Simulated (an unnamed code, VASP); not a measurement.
Bi: VASP beside the unnamed code

INCAR

```
PREC = Accurate
ENCUT = 520
EDIFF = 1E-7
ISMEAR = 1
SIGMA = 0.01
LREAL = False
LASPH = True
NELM = 80
ALGO = Normal
ISIF = 2
LWAVE = False
LCHARG = False
GGA = CA
NBANDS = 22
```

KPOINTS

```
regular mesh
0
Gamma
  9 9 9
```

The input POSCAR:

```
Bi
1.0
    2.2451514826      1.2962388128      3.8388382945
   -2.2451514826      1.2962388128      3.8388382945
    0.0000000000     -2.5924776257      3.8388382945
Bi
2
Direct
    0.2371145469      0.2371145469      0.2371145469
    0.7628854531      0.7628854531      0.7628854531
```

Input for the unnamed code:

```yaml
crystal:
  lattice:
    - [2.2451514826, 1.2962388128, 3.8388382945]
    - [-2.2451514826, 1.2962388128, 3.8388382945]
    - [0.0, -2.5924776257, 3.8388382945]
  atoms:
    - { symbol: Bi, position: [0.2371145469, 0.2371145469, 0.2371145469] }
    - { symbol: Bi, position: [0.7628854531, 0.7628854531, 0.7628854531] }
hamiltonian:
  xc: lda
  pseudopotentials:
    kind: paw
    paw:
      Bi: "pseudopotentials/Bi.paw"
basis:
  ecutwfc: 420
  fft_grid_basis: typed
kpoints:
  mp_grid: { grid: [9, 9, 9], shift: [0, 0, 0] }
magnetization:
  spin_polarized: false
scf:
  occupations: { method: cold, width: 0.01 }
  lower_state_search: "off"
output:
  stress: true
  write_density: true
  write_potential: true
  elf: true
  volumetric_format: npy
```

Alike in both runs: task single point; functional LDA; k mesh 9 × 9 × 9; no spin polarisation.

```csv
,VASP,unnamed code
version,VASP 6.6.1,unnamed code
potentials or method,"VASP PAW LDA potentials, release 64 (Bi_d), cutoff 520 eV","plane waves (420 eV) with PAW, scalar-relativistic"
occupations,"methfessel-paxton of order 1, width 0.01 eV","cold, width 0.01 eV"
valence electrons in the cell,30,30
```

The unnamed code gave:

| Property | Result |
| --- | --- |
| pressure (GPa) | 0.0 |
| traceless stress, the component that is largest in VASP (GPa) | -0.05 |

Problem. Which values does VASP return?

Solution. Pressure (GPa): 0.1; traceless stress, the component that is largest in VASP (GPa): -0.07.

LDA's correlation is that of Perdew and Zunger in VASP and of Perdew and Wang (1992) in the unnamed code.

Neither program's run includes spin-orbit coupling.

Cost of the runs:

- unnamed code: 7.5 s of wall time on 2 threads of an Arm Neoverse N1, started by `dft run input.yaml --threads 2 --pin off --max-ram 5120MiB --backend cpu --events-out ev --progress --plain --runs-dir out`.

Each run was timed once on a host shared with other jobs, which can slow it. A time includes anything else that the run computed. The unnamed code was a development build. These times show the scale of the cost.
